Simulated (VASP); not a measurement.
# H6C2O in VASP: a series of runs

The runs below take H6C2O through single point, with r2SCAN+D3(BJ).

All numbers are computed with VASP 6.6.1; they aren't measurements. Logs are shortened: lines on timing, memory, paths and dates and some standing lists are left out, and cuts for length are marked.

## 1. The cell of the first run

The cell holds a disordered packing, 36 atoms: a = 7.529 Å, b = 7.529 Å, c = 7.529 Å, α = 90.00°, β = 90.00°, γ = 90.00°.

## 2. Single point, r2SCAN+D3(BJ)

POSCAR

```
H6C2O
1.0
    7.5290720000      0.0000000000      0.0000000000
    0.0000000000      7.5290720000      0.0000000000
    0.0000000000      0.0000000000      7.5290720000
C O H
8 4 24
Direct
    0.4542162607      0.3041041139      0.0299002261
    0.3492797472      0.4710422011      0.0681088504
    0.9666695731      0.5193132024      0.5477440979
    1.0761416176      0.6499258319      0.4416509674
    0.1891679491      0.8722100000      0.8760533035
    0.0898401759      1.0411594346      0.8338900855
    0.6191753044      0.1105367436      0.4651789597
    0.5461149123      0.2919278142      0.5103504868
    0.1652084602      0.4301093567      0.0660222769
    0.9867290473      0.6870568845      0.2755494502
   -0.0084261156      1.0139322229      0.6734661547
    0.3616361039      0.2723993923      0.5491693660
    0.1000208651      0.5308481870      0.1138058899
    0.3883005697      0.5245427570      0.1981885649
    0.3803902151      0.5732801712     -0.0309605072
    0.5961570458      0.3296761348      0.0447768006
    0.4164465443      0.1997114807      0.1228297253
    0.4300641004      0.2571919207     -0.1048319886
    0.9882622635      0.8142861513      0.2607778906
    1.0947194825      0.7733746428      0.5164443220
    1.2078363471      0.5934167649      0.4090905876
    1.0396311255      0.4751600876      0.6662718523
    0.8424860520      0.5811188230      0.5922563474
    0.9345757065      0.4036050795      0.4653057970
   -0.0423559421      1.1289874767      0.6299836445
   -0.0007912806      1.0759464025      0.9425640731
    0.1823089095      1.1511761104      0.8165016312
    0.2592250166      0.8854823929      1.0020554669
    0.0983191547      0.7596138437      0.8863096992
    0.2871268087      0.8432170120      0.7730703377
    0.3096681546      0.3888321961      0.5559468473
    0.6159097278      0.3481064435      0.6254430753
    0.5652004490      0.3831040246      0.3983379684
    0.7552967154      0.1211817984      0.4165615458
    0.6191501195      0.0235101395      0.5808093539
    0.5395970134      0.0496122611      0.3606249498
```

INCAR.step1

```
SYSTEM = H6C2O
ALGO     = Normal         ! electronic algorithm
EDIFF    = 1E-4           ! SCF threshold, eV
ENCUT    = 520            ! plane-wave cutoff, eV
GGA      = PE             ! functional
ISMEAR   = -1             ! smearing method
LASPH    = .True.         ! aspherical terms in the spheres
LCHARG   = .False.        ! write CHGCAR
LREAL    = Auto         
LWAVE    = .True.         ! write WAVECAR
NBANDS   = 64             ! bands
NELM     = 60             ! most SCF steps
PREC     = Accurate       ! precision mode
SIGMA    = 0.05           ! smearing width, eV
```

INCAR.step2

```
SYSTEM = H6C2O
ALGO     = Normal         ! electronic algorithm
EDIFF    = 1E-7           ! SCF threshold, eV
ENCUT    = 520            ! plane-wave cutoff, eV
ISIF     = 2              ! what is computed and relaxed
ISMEAR   = -1             ! smearing method
ISTART   = 1            
IVDW     = 12             ! dispersion correction
LASPH    = .True.         ! aspherical terms in the spheres
LCHARG   = .False.        ! write CHGCAR
LMIXTAU  = .True.       
LREAL    = Auto         
LWAVE    = .False.        ! write WAVECAR
METAGGA  = R2SCAN         ! meta-GGA
NBANDS   = 64             ! bands
NELM     = 60             ! most SCF steps
PREC     = Accurate       ! precision mode
SIGMA    = 0.05           ! smearing width, eV
VDW_A1   = 0.49484001   
VDW_A2   = 5.73083694   
VDW_S6   = 1.0          
VDW_S8   = 0.78981345
```

KPOINTS

```
k-points
0
Gamma
  1 1 1
  0 0 0
```

Potentials or basis: VASP PAW PBE potentials, release 64 (C, O, H).

Run with:

```bash
cat potpaw_PBE.64/C/POTCAR potpaw_PBE.64/O/POTCAR potpaw_PBE.64/H/POTCAR > POTCAR
cp INCAR.step1 INCAR
mpirun -np 1 vasp_gam > vasp.out
cp INCAR.step2 INCAR
mpirun -np 1 vasp_gam > vasp.out
```

OUTCAR:

```text
SYSTEM = H6C2O
   EDIFF = 1E-7
   ENCUT = 520
   ISIF = 2
   ISMEAR = -1
   ISTART = 1
   IVDW = 12
   LASPH = .True.
   LREAL = Auto
   METAGGA = R2SCAN
   NELM = 60
   PREC = Accurate
 IVDW          = 12

 ion  position               nearest neighbor table
   1  0.454  0.304  0.030-  18 1.09  17 1.09  16 1.09   2 1.51
   2  0.349  0.471  0.068-  15 1.10  14 1.10   9 1.42   1 1.51
   3  0.967  0.519  0.548-  24 1.10  23 1.10  22 1.10   4 1.51
   4  0.076  0.650  0.442-  20 1.10  21 1.11  10 1.45   3 1.51
   5  0.189  0.872  0.876-  28 1.09  29 1.09  30 1.09   6 1.51
   6  0.090  0.041  0.834-  27 1.09  26 1.10  11 1.43   5 1.51
   7  0.619  0.111  0.465-  35 1.09  36 1.09  34 1.09   8 1.51
   8  0.546  0.292  0.510-  33 1.10  32 1.10  12 1.43   7 1.51
   9  0.165  0.430  0.066-  13 0.97   2 1.42
  10  0.987  0.687  0.276-  19 0.96   4 1.45
  11  0.992  0.014  0.673-  25 0.96   6 1.43
  12  0.362  0.272  0.549-  31 0.96   8 1.43
  13  0.100  0.531  0.114-   9 0.97
  14  0.388  0.525  0.198-   2 1.10
  15  0.380  0.573  0.969-   2 1.10
  16  0.596  0.330  0.045-   1 1.09
  17  0.416  0.200  0.123-   1 1.09
  18  0.430  0.257  0.895-   1 1.09
[... 16 lines left out ...]
  35  0.619  0.024  0.581-   7 1.09
  36  0.540  0.050  0.361-   7 1.09

  LATTYP: Found a simple cubic cell.
 ALAT       =     7.5290720000

  Lattice vectors:

 A1 = (   7.5290720000,   0.0000000000,   0.0000000000)
 A2 = (   0.0000000000,   7.5290720000,   0.0000000000)
 A3 = (   0.0000000000,   0.0000000000,   7.5290720000)

Analysis of symmetry for initial positions (statically):
=====================================================================
 Subroutine PRICEL returns:
 Original cell was already a primitive cell.

 Routine SETGRP: Setting up the symmetry group for a
 simple cubic supercell.

 Subroutine GETGRP returns: Found  1 space group operations
 (whereof  1 operations were pure point group operations)
 out of a pool of 48 trial point group operations.

The static configuration has the point symmetry C_1 .

Analysis of symmetry for dynamics (positions and initial velocities):
=====================================================================
 Subroutine PRICEL returns:
 Original cell was already a primitive cell.

 Routine SETGRP: Setting up the symmetry group for a
 simple cubic supercell.

 Subroutine GETGRP returns: Found  1 space group operations
 (whereof  1 operations were pure point group operations)
 out of a pool of 48 trial point group operations.

The dynamic configuration has the point symmetry C_1 .

 Subroutine INISYM returns: Found  1 space group operations
 (whereof  1 operations are pure point group operations),
 and found     1 'primitive' translations

----------------------------------------------------------------------------------------

                                     Primitive cell

  volume of cell :     426.7999

  direct lattice vectors                    reciprocal lattice vectors
     7.529072000  0.000000000  0.000000000     0.132818493  0.000000000  0.000000000
     0.000000000  7.529072000  0.000000000     0.000000000  0.132818493  0.000000000
     0.000000000  0.000000000  7.529072000     0.000000000  0.000000000  0.132818493

  length of vectors
     7.529072000  7.529072000  7.529072000     0.132818493  0.132818493  0.132818493

  position of ions in fractional coordinates (direct lattice)
     0.454216261  0.304104114  0.029900226
     0.349279747  0.471042201  0.068108850
     0.966669573  0.519313202  0.547744098
     0.076141618  0.649925832  0.441650967
     0.189167949  0.872210000  0.876053304
     0.089840176  0.041159435  0.833890086
[... 28 lines left out ...]
     0.619150119  0.023510139  0.580809354
     0.539597013  0.049612261  0.360624950

  ion indices of the primitive-cell ions
   primitive index   ion index
                 1           1
                 2           2
                 3           3
                 4           4
                 5           5
                 6           6
[... 28 lines left out ...]
                35          35
                36          36

----------------------------------------------------------------------------------------

 KPOINTS: k-points

Automatic generation of k-mesh.
 Grid dimensions read from file:
 generate k-points for:    1    1    1

 Generating k-lattice:

  Cartesian coordinates                     Fractional coordinates (reciprocal lattice)
     0.132818493  0.000000000  0.000000000     1.000000000  0.000000000  0.000000000
     0.000000000  0.132818493  0.000000000     0.000000000  1.000000000  0.000000000
     0.000000000  0.000000000  0.132818493     0.000000000  0.000000000  1.000000000

  Length of vectors
     0.132818493  0.132818493  0.132818493

  Shift w.r.t. Gamma in fractional coordinates (k-lattice)
     0.000000000  0.000000000  0.000000000

 Subroutine IBZKPT returns following result:
 ===========================================

 Found      1 irreducible k-points:

 Following reciprocal coordinates:
            Coordinates               Weight
  0.000000  0.000000  0.000000      1.000000
   k-points           NKPTS =      1   k-points in BZ     NKDIM =      1   number of bands    NBANDS=     64
   number of dos      NEDOS =    301   number of ions     NIONS =     36
   total plane-waves  NPLWV = 175616
   dimension x,y,z NGX =    56 NGY =   56 NGZ =   56
   dimension x,y,z NGXF=   112 NGYF=  112 NGZF=  112
   ions per type =               8   4  24
   NGX,Y,Z   is equivalent  to a cutoff of  12.37, 12.37, 12.37 a.u.
   NGXF,Y,Z  is equivalent  to a cutoff of  24.73, 24.73, 24.73 a.u.
 SYSTEM =  H6C2O
   PREC   = accura    normal or accurate (medium, high low for compatibility)
   ISTART =      1    job   : 0-new  1-cont  2-samecut
   ICHARG =      0    charge: 1-file 2-atom 10-const
   ISPIN  =      1    spin polarized calculation?
   LNONCOLLINEAR =      F non collinear calculations
   LSORBIT =      F    spin-orbit coupling
   LASPH  =      T    aspherical Exc in radial PAW
   ENCUT  =  520.0 eV  38.22 Ry    6.18 a.u.  14.00 14.00 14.00*2*pi/ulx,y,z
   NELM   =     60;   NELMIN=  2; NELMDL=  0     # of ELM steps
   EDIFF  = 0.1E-06   stopping-criterion for ELM
   LREAL  =      T    real-space projection
   EDIFFG = 0.1E-05   stopping-criterion for IOM
   NSW    =      0    number of steps for IOM
   IBRION =     -1    ionic relax: 0-MD 1-quasi-New 2-CG
   NFREE  =      0    steps in history (QN), initial steepest desc. (CG)
   ISIF   =      2    stress and relaxation
   ISYM   =      2    0-nonsym 1-usesym 2-fastsym
   POTIM  = 0.5000    time-step for ionic-motion
   TEBEG  =    0.0;   TEEND  =   0.0 temperature during run
   PSTRESS=    0.0 pullay stress
   NELECT =      80.0000    total number of electrons
   NUPDOWN=      -1.0000    fix difference up-down
   EMIN   =  10.00;   EMAX   =-10.00  energy-range for DOS
   EFERMI =   0.00;   METHOD = LEGACY
   ISMEAR =    -1;   SIGMA  =   0.05  broadening in eV -4-tet -1-fermi 0-gaus
   EFERMI_NEDOS =   21; number of points for ismear=-14 and -15
   IALGO  =     38    algorithm
   IMIX   =      4    mixing-type and parameters
     AMIX     =   0.40;   BMIX     =  1.00
     AMIX_MAG =   1.60;   BMIX_MAG =  1.00
  volume/ion in A,a.u.               =      11.86        80.01
  Fermi-wavevector in a.u.,A,eV,Ry     =   0.936907  1.770498 11.943135  0.877796
  Thomas-Fermi vector in A             =   2.063965
   LORBIT       =      0    0 simple, 1 ext, 2 COOP (PROOUT), +10 PAW based schemes
   METAGGA = R2SCAN    functional components
   LHFCALC =     F    Hartree Fock is set to
   AEXX    =    0.0000 exact exchange contribution
   IVDW    =    12    specifies the selected vdW correction
   LEPSILON=     F    determine dielectric tensor
   LRPA    =     F    only Hartree local field effects (RPA)
 non-spin polarized calculation
  energy-cutoff  :      520.00
  volume of cell :      426.80
 maximum number of plane-waves:      5730
 NGX is ok and might be reduce to    54

 number of electron      80.0000025 magnetization

 Free energy of the ion-electron system (eV)
  ---------------------------------------------------
  ext. energy  EPLUGINS =         0.00000000
  ---------------------------------------------------
  free energy    TOTEN  =      -199.08165100 eV

  energy without entropy =     -199.08165100  energy(sigma->0) =     -199.08165100

 E-fermi :  -2.1910     XC(G=0):  -6.1534

 val. band max:       -3.4324192654   @ k =   0.0000   0.0000   0.0000
 cond. band min:       1.8087018198   @ k =   0.0000   0.0000   0.0000
 fundamental gap:      5.2411210852
 Fermi energy:        -2.1909857212

 k-point     1 :       0.0000    0.0000    0.0000
  band No.  band energies     occupation
      1     -24.4736      2.00000
      2     -24.2378      2.00000
      3     -24.0170      2.00000
      4     -23.6375      2.00000
      5     -17.0442      2.00000
      6     -16.9324      2.00000
[... 44 lines left out ...]
     51       5.2749      0.00000
     52       5.4750      0.00000
 [bands above 52 left out]

------------------------ aborting loop because EDIFF is reached ----------------------------------------

 Edisp (eV)   -0.58336

 E8    (eV) :    -0.0912

  FORCE on cell =-STRESS in cart. coord.  units (eV):
  Direction    XX          YY          ZZ          XY          YZ          ZX
  --------------------------------------------------------------------------------------
  -------------------------------------------------------------------------------------
  Total       0.12311    -0.42769    -0.29966     0.08967    -0.47028     0.54114
  in kB       0.46213    -1.60550    -1.12492     0.33663    -1.76539     2.03142
  external pressure =       -0.76 kB  Pullay stress =        0.00 kB

 VOLUME and BASIS-vectors are now :
 -----------------------------------------------------------------------------
  energy-cutoff  :      520.00
  volume of cell :      426.80
      direct lattice vectors                 reciprocal lattice vectors
     7.529072000  0.000000000  0.000000000     0.132818493  0.000000000  0.000000000
     0.000000000  7.529072000  0.000000000     0.000000000  0.132818493  0.000000000
     0.000000000  0.000000000  7.529072000     0.000000000  0.000000000  0.132818493

 POSITION                                       TOTAL-FORCE (eV/Angst)
 -----------------------------------------------------------------------------------
      3.41983      2.28962      0.22512         0.037683      0.032170      0.005163
      2.62975      3.54651      0.51280         0.121545     -0.051056     -0.013554
      7.27812      3.90995      4.12400        -0.041437     -0.057414      0.087700
      0.57328      4.89334      3.32522         0.160410     -0.080315      0.070316
      1.42426      6.56693      6.59587        -0.017464      0.023408     -0.005293
      0.67641      0.30989      6.27842         0.107162     -0.023373      0.137477
[... 28 lines left out ...]
      4.66163      0.17701      4.37296        -0.009819     -0.040271      0.041493
      4.06266      0.37353      2.71517        -0.034209     -0.010489     -0.027118
 -----------------------------------------------------------------------------------
    total drift:                                0.002546      0.014302     -0.029432

  FREE ENERGIE OF THE ION-ELECTRON SYSTEM (eV)
  ---------------------------------------------------
  free  energy   TOTEN  =      -199.6650085179 eV

  energy  without entropy=     -199.6650085178  energy(sigma->0) =     -199.66500852
```

Run time: 2.4 min. Hardware: 1 thread of Intel Xeon 6975P-C (Granite Rapids), shared host; peak memory 0.46 GiB.

Results:

* Free energy: -199.6650 eV
* Pressure: -0.1 GPa
* Largest force: 0.232 eV/Å
* Band gap on the k mesh: 5.24 eV
* Dispersion energy per atom: -0.016 eV

Forces in eV/Å, atoms in the order of the input:
```
C    0.038  0.032  0.005
C    0.122 -0.051 -0.014
C   -0.041 -0.057  0.088
C    0.160 -0.080  0.070
C   -0.017  0.023 -0.005
C    0.107 -0.023  0.137
C   -0.027  0.016 -0.015
C    0.156 -0.060 -0.021
O   -0.102 -0.043 -0.072
O    0.100  0.172  0.120
O   -0.075 -0.143 -0.099
O   -0.074 -0.115  0.028
H   -0.075  0.029  0.069
H    0.009  0.031  0.050
H    0.032  0.055 -0.047
H    0.057  0.002 -0.006
H   -0.020 -0.031  0.032
H   -0.022 -0.010 -0.055
H   -0.055 -0.034 -0.146
H   -0.019 -0.109 -0.107
H   -0.181  0.106  0.081
H   -0.090  0.031 -0.092
H    0.140 -0.074 -0.081
H    0.038  0.061  0.068
H   -0.073  0.150 -0.106
H   -0.044  0.009  0.043
H    0.009  0.037  0.014
H    0.033  0.008  0.060
H   -0.025 -0.032  0.006
H    0.027  0.007 -0.032
H   -0.100  0.124  0.047
H    0.019 -0.004  0.021
H   -0.006  0.025 -0.038
H    0.044 -0.003 -0.018
H   -0.010 -0.040  0.041
H   -0.034 -0.010 -0.027
```

Levels at points of the mesh, in eV from the valence-band top:
| k point | band 37 | band 38 | band 39 | band 40 | band 41 | band 42 | band 43 | band 44 |
| --- | --- | --- | --- | --- | --- | --- | --- | --- |
| (0.00, 0.00, 0.00) | -0.83 | -0.59 | -0.24 | 0.00 | 5.24 | 6.26 | 6.76 | 6.99 |

Caveat: the k points lie up to 0.83 Å⁻¹ apart; the PAW data sets were made with another functional, which shifts forces and pressure a little.

(Part 1 of 2 ends here.)
